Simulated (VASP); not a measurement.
# NaF (Fm-3m) in VASP: single point with r2SCAN

Aim: the single point of NaF with r2SCAN.

All numbers are computed with VASP 6.6.1; they aren't measurements. Logs are shortened: lines on timing, memory, paths and dates and some standing lists are left out, and cuts for length are marked.

### Step 1. The cell of the first run

It takes space group Fm-3m (No. 225, cubic). The conventional cell has a = 4.647 Å, b = 4.647 Å, c = 4.647 Å, α = 90.00°, β = 90.00°, γ = 90.00°. Na (site symmetry m-3m) has 6 F at 2.32 Å within 3.1 Å. F (site symmetry m-3m) has 6 Na at 2.32 Å within 3.1 Å.

### Step 2. Single point, r2SCAN

Contents of POSCAR:

```
NaF
1.0
    0.0000000000     -2.3233000000     -2.3233000000
    2.3233000000      0.0000000000     -2.3233000000
    2.3233000000     -2.3233000000      0.0000000000
Na F
1 1
Direct
    0.5000000000      0.5000000000      0.5000000000
    0.0000000000      0.0000000000      0.0000000000
```

Contents of INCAR.step1:

```
ALGO = Normal ; EDIFF = 1E-5
ENCUT = 660 ; GGA = PE
GGA_COMPAT = F ; ISMEAR = 0
LASPH = T ; LCHARG = F
LREAL = F ; LWAVE = T
NBANDS = 14 ; NELM = 120
PREC = Accurate ; SIGMA = 0.1
```

Contents of INCAR.step2:

```
ALGO = Normal ; EDIFF = 1E-6
ENCUT = 660 ; GGA_COMPAT = F
ISIF = 2 ; ISMEAR = 0
ISTART = 1 ; LASPH = T
LCHARG = F ; LMIXTAU = T
LREAL = F ; LWAVE = F
METAGGA = R2SCAN ; NBANDS = 14
NELM = 120 ; PREC = Accurate
SIGMA = 0.1
```

Contents of KPOINTS:

```
k-points
0
Gamma
  6 6 6
```

Potentials or basis: VASP PAW PBE potentials, release 64 (Na_pv, F).

Launch:

```
$ cat potpaw_PBE.64/Na_pv/POTCAR potpaw_PBE.64/F/POTCAR > POTCAR
$ cp INCAR.step1 INCAR
$ mpirun -np 1 vasp_std > vasp.out
$ cp INCAR.step2 INCAR
$ mpirun -np 1 vasp_std > vasp.out
```

OUTCAR:

```text
EDIFF = 1E-6
   ENCUT = 660
   ISIF = 2
   ISMEAR = 0
   ISTART = 1
   LASPH = T
   LREAL = F
   METAGGA = R2SCAN
   NELM = 120
   PREC = Accurate

 ion  position               nearest neighbor table
   1  0.500  0.500  0.500-   2 2.32   2 2.32   2 2.32   2 2.32   2 2.32   2 2.32
   2  0.000  0.000  0.000-   1 2.32   1 2.32   1 2.32   1 2.32   1 2.32   1 2.32

  LATTYP: Found a face centered cubic cell.
 ALAT       =     4.6466000000

  Lattice vectors:

 A1 = (   0.0000000000,  -2.3233000000,  -2.3233000000)
 A2 = (   2.3233000000,   0.0000000000,  -2.3233000000)
 A3 = (   2.3233000000,  -2.3233000000,   0.0000000000)

Analysis of symmetry for initial positions (statically):
=====================================================================
 Subroutine PRICEL returns:
 Original cell was already a primitive cell.

 Routine SETGRP: Setting up the symmetry group for a
 face centered cubic supercell.

 Subroutine GETGRP returns: Found 48 space group operations
 (whereof 48 operations were pure point group operations)
 out of a pool of 48 trial point group operations.

The static configuration has the point symmetry O_h .

Analysis of symmetry for dynamics (positions and initial velocities):
=====================================================================
 Subroutine PRICEL returns:
 Original cell was already a primitive cell.

 Routine SETGRP: Setting up the symmetry group for a
 face centered cubic supercell.

 Subroutine GETGRP returns: Found 48 space group operations
 (whereof 48 operations were pure point group operations)
 out of a pool of 48 trial point group operations.

The dynamic configuration has the point symmetry O_h .

 Subroutine INISYM returns: Found 48 space group operations
 (whereof 48 operations are pure point group operations),
 and found     1 'primitive' translations

----------------------------------------------------------------------------------------

                                     Primitive cell

  volume of cell :      25.0811

  direct lattice vectors                    reciprocal lattice vectors
     0.000000000 -2.323300000 -2.323300000    -0.215211122 -0.215211122 -0.215211122
     2.323300000  0.000000000 -2.323300000     0.215211122  0.215211122 -0.215211122
     2.323300000 -2.323300000  0.000000000     0.215211122 -0.215211122  0.215211122

  length of vectors
     3.285642369  3.285642369  3.285642369     0.372756598  0.372756598  0.372756598

[... 79 lines left out ...]
   POTIM  = 0.5000    time-step for ionic-motion
   TEBEG  =    0.0;   TEEND  =   0.0 temperature during run
   PSTRESS=    0.0 pullay stress
   NELECT =      14.0000    total number of electrons
   NUPDOWN=      -1.0000    fix difference up-down
   EMIN   =  10.00;   EMAX   =-10.00  energy-range for DOS
   EFERMI =   0.00;   METHOD = LEGACY
   ISMEAR =     0;   SIGMA  =   0.10  broadening in eV -4-tet -1-fermi 0-gaus
   EFERMI_NEDOS =   21; number of points for ismear=-14 and -15
   IALGO  =     38    algorithm
   IMIX   =      4    mixing-type and parameters
     AMIX     =   0.40;   BMIX     =  1.00
     AMIX_MAG =   1.60;   BMIX_MAG =  1.00
  volume/ion in A,a.u.               =      12.54        84.63
  Fermi-wavevector in a.u.,A,eV,Ry     =   1.347935  2.547227 24.720809  1.816928
  Thomas-Fermi vector in A             =   2.475645
   LORBIT       =      0    0 simple, 1 ext, 2 COOP (PROOUT), +10 PAW based schemes
   METAGGA = R2SCAN    functional components
   LHFCALC =     F    Hartree Fock is set to
   AEXX    =    0.0000 exact exchange contribution
   IVDW    =     0    specifies the selected vdW correction
   LEPSILON=     F    determine dielectric tensor
   LRPA    =     F    only Hartree local field effects (RPA)
 non-spin polarized calculation
 Gauss-broadening in eV      SIGMA  =   0.10
  energy-cutoff  :      660.00
  volume of cell :       25.08
 maximum number of plane-waves:       982
   NGX = 13   NGY = 13   NGZ = 13

 number of electron      14.0000006 magnetization

 Free energy of the ion-electron system (eV)
  ---------------------------------------------------
  ext. energy  EPLUGINS =         0.00000000
  ---------------------------------------------------
  free energy    TOTEN  =       -12.60181621 eV

  energy without entropy =      -12.60181621  energy(sigma->0) =      -12.60181621

 E-fermi :  -2.2903     XC(G=0):  -9.7288

 val. band max:       -2.7632422961   @ k =   0.0000   0.0000   0.0000
 cond. band min:       4.3660077450   @ k =   0.0000   0.0000   0.0000
 fundamental gap:      7.1292500412
 Fermi energy:        -2.2903130945

 k-point     1 :       0.0000    0.0000    0.0000
  band No.  band energies     occupation
      1     -23.0457      2.00000
      2     -22.2854      2.00000
      3     -22.2854      2.00000
      4     -22.2854      2.00000
      5      -2.7632      2.00000
      6      -2.7632      2.00000
      7      -2.7632      2.00000
      8       4.3660      0.00000
      9      16.9656      0.00000
     10      16.9656      0.00000
     11      16.9656      0.00000
     12      19.5903      0.00000
     13      22.2076      0.00000
     14      22.2076      0.00000
[... 241 lines left out ...]
      1     -23.0255      2.00000
      2     -22.3933      2.00000
      3     -22.3537      2.00000
      4     -22.0995      2.00000
      5      -3.8221      2.00000
      6      -3.3992      2.00000
      7      -3.2821      2.00000
      8      11.1809      0.00000
      9      11.2234      0.00000
     10      13.0212      0.00000
     11      16.0766      0.00000
     12      19.8146      0.00000
     13      24.2961      0.00000
     14      24.4110      0.00000

------------------------ aborting loop because EDIFF is reached ----------------------------------------

  FORCE on cell =-STRESS in cart. coord.  units (eV):
  Direction    XX          YY          ZZ          XY          YZ          ZX
  --------------------------------------------------------------------------------------
  -------------------------------------------------------------------------------------
  Total       -0.3902604     -0.3902604     -0.3902604      0.0000000     -0.0000000     -0.0000000
  in kB      -24.9298206    -24.9298206    -24.9298206      0.0000000     -0.0000000     -0.0000000
  external PRESSURE =     -24.9298206 kB  Pullay stress =       0.0000000 kB

 VOLUME and BASIS-vectors are now :
 -----------------------------------------------------------------------------
  energy-cutoff  :      660.00
  volume of cell :       25.08
      direct lattice vectors                 reciprocal lattice vectors
     0.000000000 -2.323300000 -2.323300000    -0.215211122 -0.215211122 -0.215211122
     2.323300000  0.000000000 -2.323300000     0.215211122  0.215211122 -0.215211122
     2.323300000 -2.323300000  0.000000000     0.215211122 -0.215211122  0.215211122

 POSITION                                       TOTAL-FORCE (eV/Angst)
 -----------------------------------------------------------------------------------
      2.32330     -2.32330     -2.32330         0.000000      0.000000      0.000000
      0.00000      0.00000      0.00000        -0.000000     -0.000000     -0.000000
 -----------------------------------------------------------------------------------
    total drift:                                0.000000     -0.000000     -0.000000

  FREE ENERGIE OF THE ION-ELECTRON SYSTEM (eV)
  ---------------------------------------------------
  free  energy   TOTEN  =       -12.6018162063 eV

  energy  without entropy=      -12.6018162063  energy(sigma->0) =      -12.60181621
```

OSZICAR.step1:

```text
N       E                     dE             d eps       ncg     rms          rms(c)
DAV:   1     0.100998598625E+03    0.10100E+03   -0.85662E+03   448   0.143E+03
DAV:   2    -0.534848286261E+01   -0.10635E+03   -0.98414E+02   472   0.348E+02
DAV:   3    -0.943736289107E+01   -0.40889E+01   -0.40767E+01   574   0.609E+01
DAV:   4    -0.946235397549E+01   -0.24991E-01   -0.24990E-01   478   0.522E+00
DAV:   5    -0.946259989042E+01   -0.24591E-03   -0.24591E-03   580   0.530E-01    0.541E+00
DAV:   6    -0.857674673214E+01    0.88585E+00   -0.30920E+00   542   0.148E+01    0.184E+00
DAV:   7    -0.856564543278E+01    0.11101E-01   -0.32210E-02   448   0.210E+00    0.107E+00
DAV:   8    -0.856687566397E+01   -0.12302E-02   -0.30657E-02   472   0.345E+00    0.160E-01
DAV:   9    -0.856764759887E+01   -0.77193E-03   -0.51893E-03   578   0.690E-01    0.146E-01
DAV:  10    -0.856744609280E+01    0.20151E-03   -0.10929E-03   484   0.383E-01    0.184E-02
DAV:  11    -0.856744334805E+01    0.27448E-05   -0.38258E-05   496   0.808E-02
   1 F= -.85674433E+01 E0= -.85674433E+01  d E =-.107873E-13
```

Run time: 28 s. Hardware: 1 thread of AMD EPYC 7R13 (Zen 3), shared host; peak memory 0.13 GiB.

Results:

```yaml
Free_energy: -12.6018 eV
Pressure: -2.5 GPa
Band_gap_on_the_k_mesh: 7.13 eV
```

Caveat: the PAW data sets were made with another functional, which shifts forces and pressure a little. r2SCAN opens gaps a little over a GGA but as a rule still falls short of measured ones.
